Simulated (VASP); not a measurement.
Input of a VASP 6.6.1 run:

Contents of POSCAR:

```
BP
1.0
    0.0000000000      2.2218866457      2.2218866457
    2.2218866457      0.0000000000      2.2218866457
    2.2218866457      2.2218866457      0.0000000000
B P
1 1
Direct
    0.0000000000      0.0000000000      0.0000000000
    0.2500000000      0.2500000000      0.2500000000
```

Contents of INCAR.step1:

```
  PREC = Accurate
  ENCUT = 550
  ISMEAR = -1
  SIGMA = 0.08
  LREAL = False
  LASPH = True
  NELM = 120
  NBANDS = 11
  GGA = PE
  ALGO = Normal
  EDIFF = 1E-5
  LWAVE = True
  LCHARG = False
  GGA_COMPAT = False
```

The input INCAR.step2:

```
  PREC = Accurate
  ENCUT = 550
  EDIFF = 1E-6
  ISMEAR = -1
  SIGMA = 0.08
  LREAL = False
  LASPH = True
  NELM = 120
  ALGO = Normal
  ISIF = 2
  LWAVE = False
  LCHARG = False
  METAGGA = R2SCAN
  LMIXTAU = True
  NBANDS = 11
  ISTART = 1
  GGA_COMPAT = False
```

Contents of KPOINTS:

```
regular mesh
0
Gamma
  16 16 16
```

Potentials or basis: VASP PAW PBE potentials, release 64 (B, P).

Run with:

```console
$ cat potpaw_PBE.64/B/POTCAR potpaw_PBE.64/P/POTCAR > POTCAR
$ cp INCAR.step1 INCAR
$ mpirun -np 1 vasp_std > vasp.out
$ cp INCAR.step2 INCAR
$ mpirun -np 1 vasp_std > vasp.out
```

(1) Predict the pressure.

(2) Predict the band gap on the k mesh.

## Answers

(1) 11.2 GPa.

(2) 1.35 eV (least direct gap 3.74 eV).

Caveat: the cell stands under pressure; the PAW data sets were made with another functional, which shifts forces and pressure a little.

Timing: the r2SCAN single point behind this (2 atoms in its input) needed 54 s on one MPI rank of Intel Xeon 8481C. The host was shared, so the time is rough.
